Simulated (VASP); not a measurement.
Runs of VASP 6.6.1 on B. The structure is that of space group P6/mmm (No. 191), or close to it. The cells are those of the table. This isn't the form of B at room conditions, which is rhombohedral.

```csv
cell,gap on the mesh (eV),pressure (GPa)
"a = 2.807, b = 2.807, c = 2.820 Å, angles 90.0, 90.0, 120.0°, 3 atoms",none,(a)
"a = 2.847, b = 2.847, c = 2.860 Å, angles 90.0, 90.0, 120.0°, 3 atoms",none,8.8
"a = 2.924, b = 2.924, c = 2.937 Å, angles 90.0, 90.0, 120.0°, 3 atoms",none,-7.2
"a = 2.997, b = 2.997, c = 3.011 Å, angles 90.0, 90.0, 120.0°, 3 atoms",none,-17.9
"a = 2.886, b = 2.886, c = 2.899 Å, angles 90.0, 90.0, 120.0°, 3 atoms",none,(b)
"a = 2.961, b = 2.961, c = 2.975 Å, angles 90.0, 90.0, 120.0°, 3 atoms",none,-13.1
```

Alike in all rows: task single point; level BLYP; potentials or basis VASP PAW PBE potentials, release 64 (B); no spin polarisation; k mesh 14 × 14 × 12; cutoff (eV) 500; smearing fermi-dirac 0.1 eV.

Question: Estimate the missing entries.

Answer: (a) 19.4; (b) 0.0.

Caveats: the PAW data sets were made with another functional, which shifts forces and pressure a little; an odd number of electrons without spin polarisation forces a metal; a magnetic or distorted state may lie lower; the stress differs along the axes, from 11 to 24 GPa (at least some runs); the stress differs along the axes, from 5 to 11 GPa (at least some runs); the cell stands under tension (at least some runs); the stress differs along the axes, from -22 to -10 GPa (at least some runs).

A gap of «none» marks levels without a gap at the run's occupations.

Time and hardware: 6 timed runs behind this (BLYP single point; inputs of 3 atoms) needed 20 to 38 s of wall time each (median 26 s), on one MPI rank of Intel Xeon (Emerald Rapids) or Intel Xeon 8481C. Launch command: `mpirun -np 1 vasp_std > vasp.out`. The hosts were shared, so the times are rough.
